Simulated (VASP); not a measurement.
CuI:

```
I Cu
1.0
     0.00000    3.03150    3.03150
     3.03150    0.00000    3.03150
     3.03150    3.03150    0.00000
I Cu
1 1
Direct
  0.00000 0.00000 0.00000
  0.75000 0.75000 0.75000
```

Base run:

| Property | Result |
| --- | --- |
| Program | VASP 6.6.1 |
| Functional | RPBE |
| Potentials or basis | VASP PAW PBE potentials, release 64 (I, Cu) |
| Cutoff | 520 eV |
| k mesh | 8 × 8 × 8 |
| Occupations | fermi-dirac, width 0.05 eV |
| Spin | no spin polarisation |

Its results: band gap on the k mesh 1.28 eV; pressure 2.4 GPa.

After a change of settings the same cell gave: band gap on the k mesh 1.24 eV; pressure 1.8 GPa. Which change was it?
A. functional from RPBE to PBEsol; occupations from fermi-dirac, width 0.05 eV to gaussian, width 0.02 eV
B. functional from RPBE to PBE; cutoff from 520 eV to 600 eV; occupations from fermi-dirac, width 0.05 eV to tetrahedron
C. functional from RPBE to PBE0; k mesh from 8 × 8 × 8 to 4 × 4 × 4
D. functional from RPBE to revPBE

D.

Caveats: the PAW data sets were made with another functional, which shifts forces and pressure a little; spin-orbit coupling is left out, which moves the levels of the heavy elements.

Wall time of the runs with 2 atoms in the input: PBEsol single point, 15 s; revPBE single point, 16 s; RPBE single point, 22 s; PBE single point, 56 s; PBE0 single point, 5.5 min. They ran on one MPI rank of Intel Xeon 8259CL or Intel Xeon Platinum 8488C (Sapphire Rapids). Each time covers all that its run computed. The hosts were shared with other jobs.
